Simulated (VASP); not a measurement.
# SrTlH: single point with PBE

Crystal: SrTlH.

```
Sr H Tl
1.0
     4.15854    0.00000    0.00000
     0.00000    4.15854    0.00000
     0.00000    0.00000    8.03927
Sr H Tl
2 2 2
Direct
  0.00000 0.50000 0.20000
  0.50000 0.00000 0.80000
  0.00000 0.00000 0.00000
  0.50000 0.50000 0.00000
  0.00000 0.50000 0.70000
  0.50000 0.00000 0.30000
```

```yaml
Program: VASP 6.6.1
Task: single point
Functional: PBE
Potentials_or_basis: VASP PAW PBE potentials, release 64 (Sr_sv, H, Tl_d)
Cutoff: 520 eV
k_mesh: 6 × 6 × 3
Occupations: methfessel-paxton, width 0.011 eV
Spin: no spin polarisation
```

```json
{"Pressure": "6.3 GPa", "Largest force": "1.734 eV/Å", "Band gap on the k mesh": "zero (bands 24 and 25 overlap by 2.18 eV)"}
```

Forces in eV/Å, atoms in the order of the input:
```
Sr   0.000  0.000 -1.734
Sr   0.000  0.000  1.734
H    0.000  0.000  0.000
H    0.000  0.000  0.000
Tl   0.000  0.000 -1.570
Tl   0.000  0.000  1.570
```

Stress tensor (GPa, compression positive):
```
10.34  0.00  0.00
 0.00 10.34  0.00
 0.00  0.00 -1.86
```

Levels at points of the mesh, in eV from the Fermi level:
```csv
k point,band 22,band 23,band 24,band 25,band 26,band 27
"(0.00, 0.00, 0.00)",-2.24,-0.01,1.33,1.67,1.82,1.82
"(0.50, 0.00, 0.00)",-3.71,-1.75,-1.75,0.83,0.83,2.12
"(0.50, 0.50, 0.00)",-3.14,-1.17,-1.17,0.06,0.06,0.63
```

Wall time 3.2 min on 1 thread of AMD EPYC 7571 (shared host), peak memory 0.25 GiB.

Caveat: the stress differs along the axes, from -2 to 10 GPa; spin-orbit coupling is left out, which moves the levels of the heavy elements; forces of over 1 eV/Å act on the atoms, so gaps and moduli don't describe the material at rest.
